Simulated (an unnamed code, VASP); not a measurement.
**One calculation of KCl, two programs**

Contents of INCAR:

```
ALGO = Normal ; EDIFF = 1E-6
ENCUT = 520 ; GGA = PE
ISIF = 2 ; ISMEAR = -1
LASPH = T ; LCHARG = F
LREAL = F ; LWAVE = F
NBANDS = 15 ; NELM = 80
PREC = Accurate ; SIGMA = 0.02
```

Contents of KPOINTS:

```
k-points
0
Gamma
  8 8 8
```

The input POSCAR:

```
KCl
1.0
    3.7711682906      0.0350718651      0.0000000000
    0.0350718651      3.7711682906      0.0000000000
    0.0000000000      0.0000000000      3.7711682906
K Cl
1 1
Direct
    0.0000000000      0.0000000000      0.0000000000
    0.5000000000      0.5000000000      0.5000000000
```

Input for the unnamed code:

```yaml
crystal:
  lattice:
    - [3.7711682906, 0.0350718651, 0.0]
    - [0.0350718651, 3.7711682906, 0.0]
    - [0.0, 0.0, 3.7711682906]
  atoms:
    - { symbol: K, position: [0.0, 0.0, 0.0] }
    - { symbol: Cl, position: [0.5, 0.5, 0.5] }
kpoints:
  mp_grid: { grid: [8, 8, 8] }
  band_path:
    path: [[0.0, 0.0, 0.0], [0.0, 0.5, 0.0], [0.5, 0.5, 0.0], [0.5, 0.5, 0.5]]
    npoints: 1
hamiltonian:
  xc: pbe
scf:
  occupations: { method: fermi_dirac, width: 0.02 }
  n_extra_bands: 4
output:
  forces: true
  stress: true
  eigenvalues: true
```

Change from the starting cell: shear_xy strain +1.9%.

Alike in both runs: task single point; functional PBE; k mesh 8 × 8 × 8; occupations fermi-dirac, width 0.02 eV; no spin polarisation.

|  | VASP | unnamed code |
| --- | --- | --- |
| version | VASP 6.6.1 | unnamed code |
| potentials or method | VASP PAW PBE potentials, release 64 (K_sv, Cl) | plane waves, PAW |
| plane-wave cutoff (eV) | 520 | 420 |
| valence electrons in the cell | 16 | 16 |

|  | VASP | unnamed code | unnamed code less VASP |
| --- | --- | --- | --- |
| gap on the k mesh at the Fermi level (eV) | 5.03 | 5.03 | +0.002 |
| pressure (GPa) | 1.1 | 1.1 | -0.02 |
| traceless stress, the component that is largest in VASP (GPa) | -0.13 | -0.13 | +0.004 |

Run times:

|  | unnamed code | VASP |
| --- | --- | --- |
| wall time | 3.9 s | not given |
| run on | 4 threads | 1 core |
| processor | not recorded | Intel Xeon Platinum 8259CL (Skylake/Cascade Lake) |
| launch command | `dft run input.yaml --threads 4 --pin off --max-ram 3686MiB --backend cpu --events-out ev --progress --plain --runs-dir out` | `mpirun -np 1 vasp_std > vasp.out` |

Each run was timed once on a host shared with other jobs, which can slow it. A time includes anything else that the run computed. The unnamed code was a development build. These times show the scale of the cost.
